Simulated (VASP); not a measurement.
# Rh in VASP: a series of runs, part 2 of 2

VASP 6.6.1.

**3. Relaxation of cell and atoms, PBEsol**

This run uses another cell than the first one, of 15.54 Å³/atom.

INCAR

```
PREC     = Accurate       # precision mode
ENCUT    = 600            # plane-wave cutoff, eV
EDIFF    = 1E-6           # SCF threshold, eV
ISMEAR   = 0              # smearing method
SIGMA    = 0.1            # smearing width, eV
LREAL    = F              # projectors in reciprocal space
LASPH    = T              # aspherical terms in the spheres
NELM     = 80             # most SCF steps
ALGO     = Normal         # electronic algorithm
ISIF     = 3              # what is computed and relaxed
LWAVE    = F              # write WAVECAR
LCHARG   = F              # write CHGCAR
GGA      = PS             # functional
IBRION   = 2              # ionic algorithm
NSW      = 100            # ionic steps
EDIFFG   = -0.01          # ionic threshold
```

KPOINTS

```
Automatic mesh
0
Gamma
  22 22 22
```

POSCAR

```
Rh
1.0
    2.4953247715      0.0000000000      0.0000000000
    0.0000000000      2.4953247715      0.0000000000
    0.0000000000      0.0000000000      2.4953247715
Rh
1
Direct
    0.0000000000      0.0000000000      0.0000000000
```

Potentials or basis: VASP PAW PBE potentials, release 64 (Rh_pv).

Started as:

```
$ cat potpaw_PBE.64/Rh_pv/POTCAR > POTCAR
$ mpirun -np 1 vasp_std > vasp.out
```

OUTCAR:

```text
PREC = Accurate
   ENCUT = 600
   EDIFF = 1E-6
   ISMEAR = 0
   LREAL = F
   LASPH = T
   NELM = 80
   ISIF = 3
   GGA = PS
   IBRION = 2
   NSW = 100
   EDIFFG = -0.01

 ion  position               nearest neighbor table
   1  0.000  0.000  0.000-

  LATTYP: Found a simple cubic cell.
 ALAT       =     2.4953247715

  Lattice vectors:

 A1 = (   2.4953247715,   0.0000000000,   0.0000000000)
 A2 = (   0.0000000000,   2.4953247715,   0.0000000000)
 A3 = (   0.0000000000,   0.0000000000,   2.4953247715)

Analysis of symmetry for initial positions (statically):
=====================================================================
 Subroutine PRICEL returns:
 Original cell was already a primitive cell.

 Routine SETGRP: Setting up the symmetry group for a
 simple cubic supercell.

 Subroutine GETGRP returns: Found 48 space group operations
 (whereof 48 operations were pure point group operations)
 out of a pool of 48 trial point group operations.

The static configuration has the point symmetry O_h .

Analysis of symmetry for dynamics (positions and initial velocities):
=====================================================================
 Subroutine PRICEL returns:
 Original cell was already a primitive cell.
[... 224 lines left out ...]
--------------------------------------- Ionic step        3  -------------------------------------------

 number of electron      14.9999993 magnetization

 Free energy of the ion-electron system (eV)
  ---------------------------------------------------
  ext. energy  EPLUGINS =         0.00000000
  ---------------------------------------------------
  free energy    TOTEN  =        -7.25320491 eV

  energy without entropy =       -7.24481800  energy(sigma->0) =       -7.24901145

 E-fermi :   9.7210     XC(G=0): -13.2712

 val. band max:        9.7175588405   @ k =   0.5000   0.2727   0.2727
 cond. band min:       9.7214242375   @ k =   0.2273   0.2273   0.0000
 fundamental gap:      0.0038653969
 Fermi energy:         9.7209862931

 k-point     1 :       0.0000    0.0000    0.0000
  band No.  band energies     occupation
      1     -36.2944      2.00000
      2     -36.2944      2.00000
      3     -36.2944      2.00000
      4       2.6222      2.00000
      5       4.3070      2.00000
      6       4.3070      2.00000
      7      10.5565      0.00000
      8      10.5565      0.00000
      9      10.5565      0.00000
     10      26.7780      0.00000
     11      26.7780      0.00000
[... 309 lines left out ...]
 k-point    24 :       0.0909    0.0909    0.0000
  band No.  band energies     occupation
      1     -36.3581      2.00000
      2     -36.3527      2.00000
      3     -36.2833      2.00000
      4       3.1058      2.00000
      5       4.5033      2.00000
      6       4.6729      2.00000
      7      10.1190      0.00000
      8      10.3240      0.00000
      9      10.3950      0.00000
     10      25.5365      0.00000
     11      25.7281      0.00000

 [... further k-points ...]

------------------------ aborting loop because EDIFF is reached ----------------------------------------

  FORCE on cell =-STRESS in cart. coord.  units (eV):
  Direction    XX          YY          ZZ          XY          YZ          ZX
  --------------------------------------------------------------------------------------
  -------------------------------------------------------------------------------------
  Total       -0.0080857     -0.0080857     -0.0080857      0.0000000     -0.0000000      0.0000000
  in kB       -0.8303510     -0.8303510     -0.8303510      0.0000000     -0.0000000      0.0000000
  external PRESSURE =      -0.8303510 kB  Pullay stress =       0.0000000 kB
[... 16 lines left out ...]
  FREE ENERGIE OF THE ION-ELECTRON SYSTEM (eV)
  ---------------------------------------------------
  free  energy   TOTEN  =        -7.2532049102 eV

  energy  without entropy=       -7.2448179984  energy(sigma->0) =       -7.24901145

 reached required accuracy - stopping structural energy minimisation
```

OSZICAR:

```text
N       E                     dE             d eps       ncg     rms          rms(c)
DAV:   1     0.126304933483E+03    0.12630E+03   -0.10149E+04  8016   0.159E+03
DAV:   2    -0.587438530703E+01   -0.13218E+03   -0.12623E+03  8239   0.404E+02
[... 17 lines left out ...]
   2 F= -.72524988E+01 E0= -.72482513E+01  d E =0.531597E-03
       N       E                     dE             d eps       ncg     rms          rms(c)
DAV:   1    -0.727535597751E+01   -0.22857E-01   -0.32100E-01  8278   0.915E+00    0.108E+00
DAV:   2    -0.725314804257E+01    0.22208E-01   -0.62394E-02  8269   0.361E+00    0.159E-01
DAV:   3    -0.725313845836E+01    0.95842E-05   -0.35112E-04  8548   0.226E-01    0.985E-02
DAV:   4    -0.725320582775E+01   -0.67369E-04   -0.18283E-04  8324   0.156E-01    0.539E-03
DAV:   5    -0.725320491022E+01    0.91753E-06   -0.34153E-06  8527   0.257E-02
   3 F= -.72532049E+01 E0= -.72490115E+01  d E =-.174497E-03
```

CONTCAR:

```text
Rh
   1.00000000000000
     2.4987458590778817    0.0000000000000000   -0.0000000000000000
     0.0000000000000000    2.4987458590778817   -0.0000000000000000
     0.0000000000000000    0.0000000000000000    2.4987458590778817
  Rh
     1
Direct
     0.0000000000000000    0.0000000000000000    0.0000000000000000

  0.00000000E+00  0.00000000E+00  0.00000000E+00
```

Run time: 55 s. Hardware: 1 thread of AMD EPYC 9R45 (Zen 5), shared host; peak memory 0.16 GiB.

Results:

- Free energy: -7.2532 eV
- Relaxed volume: 15.60 Å³/atom
- Relaxed cell: a = 2.499 Å, b = 2.499 Å, c = 2.499 Å, α = 90.00°, β = 90.00°, γ = 90.00°
- Space group after relaxing (to 0.1 Å): Pm-3m (No. 221)
- Energy gained by relaxing: 0.2 meV/atom
- Ionic steps: 3
- Pressure after relaxing: -0.1 GPa
- Band gap on the k mesh: zero (an odd number of electrons rules out a gap without spin polarisation)

Step by step:
```
step  energy change (eV)  largest force (eV/Å)  pressure (GPa)  volume (Å³)
   1              0.0000                0.0000            0.88        15.54
   2              0.0005                0.0000           -1.74        15.73
   3             -0.0002                0.0000           -0.08        15.60
```

Final structure:
```cif
data_structure
_symmetry_space_group_name_H-M 'P 1'
_symmetry_Int_Tables_number 1
_cell_length_a 2.4987
_cell_length_b 2.4987
_cell_length_c 2.4987
_cell_angle_alpha 90.000
_cell_angle_beta 90.000
_cell_angle_gamma 90.000
_cell_volume 15.60
loop_
_atom_site_label
_atom_site_type_symbol
_atom_site_fract_x
_atom_site_fract_y
_atom_site_fract_z
_atom_site_occupancy
Rh1 Rh 0.00000 0.00000 0.00000 1
```

Caveat: the PAW data sets were made with another functional, which shifts forces and pressure a little.

**4. Single point, PBEsol**

INCAR

```
PREC = Accurate
ENCUT = 500
EDIFF = 1E-6
ISMEAR = 0
SIGMA = 0.1
LREAL = False
LASPH = True
NELM = 120
ALGO = Normal
ISIF = 2
LWAVE = False
LCHARG = False
GGA = PS
NBANDS = 30
GGA_COMPAT = False
```

KPOINTS

```
Automatic mesh
0
Gamma
  6 6 4
```

POSCAR

```
Rh
1.0
    3.5849616674      0.0000000000      0.0000000000
   -1.7924808337      3.1046678755      0.0000000000
    0.0000000000      0.0000000000      4.2045076082
Rh
3
Direct
    0.3331932480      0.0000000000      0.3333333333
    0.0000000000      0.3331932480      0.6666666667
    0.6668067520      0.6668067520      0.0000000000
```

Started as:

```
$ cat potpaw_PBE.64/Rh_pv/POTCAR > POTCAR
$ mpirun -np 1 vasp_std > vasp.out
```

It took 21 s on 1 thread of Intel Xeon (Emerald Rapids), shared host; peak memory 0.17 GiB.

It converged, with:

```
Free energy            : -21.7679 eV
Pressure               : -0.3 GPa
Largest force          : 0.006 eV/Å
Band gap on the k mesh : zero (an odd number of electrons rules out a gap without spin polarisation)
```

Forces in eV/Å, atoms in the order of the input:
```
Rh   0.006  0.000  0.000
Rh  -0.003  0.005  0.000
Rh  -0.003 -0.005  0.000
```

Stress tensor (GPa, compression positive):
```
-0.35  0.00  0.00
 0.00 -0.35  0.00
 0.00  0.00 -0.18
```

Levels at points of the mesh, in eV from the Fermi level:
| k point | band 19 | band 20 | band 21 | band 22 | band 23 | band 24 | band 25 | band 26 | band 27 | band 28 |
| --- | --- | --- | --- | --- | --- | --- | --- | --- | --- | --- |
| (0.00, 0.00, 0.00) | -0.19 | -0.19 | -0.19 | -0.18 | 0.86 | 0.91 | 0.91 | 5.41 | 5.41 | 13.11 |
| (0.50, 0.00, 0.00) | -1.78 | -0.96 | -0.84 | -0.17 | -0.17 | 0.74 | 0.74 | 2.55 | 5.42 | 6.14 |
| (0.00, 0.00, 0.50) | -0.29 | -0.28 | -0.28 | -0.28 | -0.01 | -0.01 | 2.69 | 2.69 | 10.09 | 12.09 |
| (0.50, 0.00, 0.50) | -1.83 | -1.35 | -1.30 | -0.37 | -0.37 | -0.07 | 1.11 | 2.62 | 2.63 | 6.56 |

Caveat: the k points lie up to 0.37 Å⁻¹ apart, too coarse for converged energies and pressures of a metal; the PAW data sets were made with another functional, which shifts forces and pressure a little.

**5. Summary**

```tsv
task	cell	k mesh	cutoff (eV)	gap on the mesh (eV)	pressure (GPa)
single point	a = 2.499 Å, 1 atom, atomic positions A	21 × 21 × 21	520	none	0.0
relaxation of cell and atoms	relaxed from a = 2.495 Å, 1 atom, atomic positions A	22 × 22 × 22	600	none	-0.1
single point	a = 3.585, b = 3.585, c = 4.205 Å, angles 90.0, 90.0, 120.0°, 3 atoms, atomic positions B	6 × 6 × 4	500	none	-0.3
```

Alike in all rows: level PBEsol; potentials or basis VASP PAW PBE potentials, release 64 (Rh_pv); no spin polarisation; smearing gaussian 0.1 eV.

Caveats: some runs use coarse meshes; the PAW data sets were made with another functional, which shifts forces and pressure a little.

Total energies depend on the potentials used, so only differences within one code and one set of settings carry meaning.

The gap in the log of VASP goes by the Fermi energy; the results here count the filled bands.